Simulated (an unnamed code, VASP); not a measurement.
**One calculation of Mg2Si, two programs**

File INCAR:

```
PREC = Accurate ; ENCUT = 520
EDIFF = 1E-8 ; ISMEAR = -1
SIGMA = 0.05 ; LREAL = F
LASPH = T ; NELM = 120
ALGO = Normal ; ISIF = 2
LWAVE = F ; LCHARG = F
GGA = PE ; LEFG = T
NBANDS = 11 ; GGA_COMPAT = F
```

KPOINTS

```
regular mesh
0
Gamma
  9 9 9
```

POSCAR

```
Mg2Si
1.0
    0.0000000000      3.2161595570      3.2161595570
    3.2161595570      0.0000000000      3.2161595570
    3.2161595570      3.2161595570      0.0000000000
Mg Si
2 1
Direct
    0.2500000000      0.2500000000      0.2500000000
    0.7500000000      0.7500000000      0.7500000000
    0.0000000000      0.0000000000      0.0000000000
```

Input for the unnamed code:

```yaml
crystal:
  lattice:
    - [0.0, 3.216159557, 3.216159557]
    - [3.216159557, 0.0, 3.216159557]
    - [3.216159557, 3.216159557, 0.0]
  atoms:
    - { symbol: Mg, position: [0.25, 0.25, 0.25] }
    - { symbol: Mg, position: [0.75, 0.75, 0.75] }
    - { symbol: Si, position: [0.0, 0.0, 0.0] }
kpoints:
  mp_grid: { grid: [9, 9, 9] }
scf:
  occupations: { method: fermi_dirac, width: 0.05 }
hamiltonian:
  xc: pbe
  pseudopotentials: { kind: all_electron, datasets: crystal }
output:
  forces: true
  stress: true
  eigenvalues: true
  efg: { contact_densities: true }
```

Change from the starting cell: volume scaled by 1.02, crystal datasets.

Alike in both runs: task electric field gradients; functional PBE; k mesh 9 × 9 × 9; occupations fermi-dirac, width 0.05 eV; no spin polarisation.

|  | VASP | unnamed code |
| --- | --- | --- |
| version | VASP 6.6.1 | unnamed code |
| potentials or method | VASP PAW PBE potentials, release 64 (Mg, Si), cutoff 520 eV | all-electron PAW with datasets made for the crystal, scalar-relativistic |

|  | VASP | unnamed code | unnamed code less VASP |
| --- | --- | --- | --- |
| pressure (GPa) | -1.7 | -1.6 | +0.10 |

The unnamed code ran all-electron here, and VASP with PAW potentials.

Run times:

- unnamed code: 1.9 s of wall time on 1 thread of an Intel Xeon 6975P-C (Granite Rapids), started by `dft run input.yaml --threads 1 --pin off --max-ram 4096MiB --backend cpu --events-out ev --progress --plain --runs-dir out`.

Each run was timed once on a host shared with other jobs, which can slow it. A run may also have computed things that aren't shown. The unnamed code was a development build.
